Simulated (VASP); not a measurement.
Set up this calculation in VASP 6.6.1, as the native input.

* Task: single point
* Functional: PBE
* Potentials or basis: VASP PAW PBE potentials, release 64 (Ga_d, Pd, S)
* Cutoff: 500 eV
* k mesh: 2 × 3 × 3
* Occupations: gaussian, width 0.15 eV
* Spin: no spin polarisation
* Dipole correction: no
* Further INCAR settings: ALGO = Normal; EDIFF = 1e-06; NBANDS = 32

The structure of Ga2PdS2 lies in POSCAR:

```
Ga2PdS2
1.0
    4.2339812589      0.0000000000      0.0000000000
    0.0000000000      3.4974124394      3.6741362711
    0.0000000000     -3.4974124394      3.6741362711
Ga Pd S
2 1 2
Direct
    0.0000000000      0.5063816957      0.8978668798
    0.0000000000      0.8978668798      0.5063816957
    0.0000000000      0.3942089803      0.3942089803
    0.5000000000      0.6285458261      0.6285458261
    0.0000000000      0.0589701082      0.0589701082
```

The cell was generated, and may not be a known phase.

The input as run:

INCAR

```
SYSTEM = Ga2PdS2
ALGO = Normal
EDIFF = 1E-6
ENCUT = 500
GGA = PE
GGA_COMPAT = .False.
ISIF = 2
ISMEAR = 0
LASPH = .True.
LCHARG = .True.
LELF = .True.
LREAL = .False.
LVHAR = .True.
LWAVE = .False.
NBANDS = 32
NELM = 120
PREC = Accurate
SIGMA = 0.15
```

KPOINTS

```
k-points
0
Gamma
  2 3 3
  0 0 0
```

Potentials or basis: VASP PAW PBE potentials, release 64 (Ga_d, Pd, S).

Run with:

```bash
$ cat potpaw_PBE.64/Ga_d/POTCAR potpaw_PBE.64/Pd/POTCAR potpaw_PBE.64/S/POTCAR > POTCAR
$ mpirun -np 1 vasp_std > vasp.out
```

It gave:

```
Pressure               : 0.1 GPa
Largest force          : 0.031 eV/Å
Band gap on the k mesh : zero (bands 24 and 25 overlap by 0.32 eV)
```

Caveat: the k points lie up to 0.74 Å⁻¹ apart.

It took 37 s on 1 thread of Intel Xeon 8481C, on a shared host, peak memory 0.22 GiB.
